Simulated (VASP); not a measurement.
A run of VASP 6.6.1 is set up as follows.

The input INCAR:

```
SYSTEM = Ga2AgSe4
PREC = Accurate
ENCUT = 400
EDIFF = 1E-6
ISMEAR = 1
SIGMA = 0.15
LREAL = .FALSE.
LASPH = .TRUE.
NELM = 120
ALGO = Normal
ISIF = 2
LWAVE = .FALSE.
LCHARG = .FALSE.
GGA = PE
NBANDS = 40
GGA_COMPAT = .FALSE.
```

KPOINTS

```
regular mesh
0
G
  3 3 3
  0 0 0
```

File POSCAR:

```
Ga2AgSe4
1.0
    0.0000000000      6.0557570000     -0.0000002700
    6.0557570000      0.0000000000     -0.0000002700
    3.0278782500      3.0278782500     -5.5153722700
Ag Ga Se
1 2 4
Direct
    0.0002836492      0.0026485064     -0.0031004255
    0.5004533105      0.5026664112     -0.0033642826
    0.2504362354      0.7526315843      0.4966712300
    0.3877269963      0.4021245357      0.7382418788
    0.6008331563      0.1315303094      0.2552646917
    0.8716102470      0.8615834246      0.7382853473
    0.1414657920      0.6153044880      0.2551597112
```

Potentials or basis: VASP PAW PBE potentials, release 64 (Ag, Ga_d, Se).

Run with:

```console
$ cat potpaw_PBE.64/Ag/POTCAR potpaw_PBE.64/Ga_d/POTCAR potpaw_PBE.64/Se/POTCAR > POTCAR
$ mpirun -np 1 vasp_std > vasp.out
```

(1) What does it give for the pressure?

(2) What does it give for the largest force?

(3) Predict the band gap on the k mesh.

Answers

(1) -2.2 GPa.

(2) 0.016 eV/Å.

(3) zero (an odd number of electrons rules out a gap without spin polarisation).

Caveat: the k points lie up to 0.39 Å⁻¹ apart, too coarse for converged energies and pressures of a metal; an odd number of electrons without spin polarisation forces a metal; a magnetic or distorted state may lie lower.

Cost: the PBE single point behind this (7 atoms in its input) took 96 s (wall time) on one MPI rank of Intel Xeon (Emerald Rapids). The host was shared with other jobs, which can slow a run.
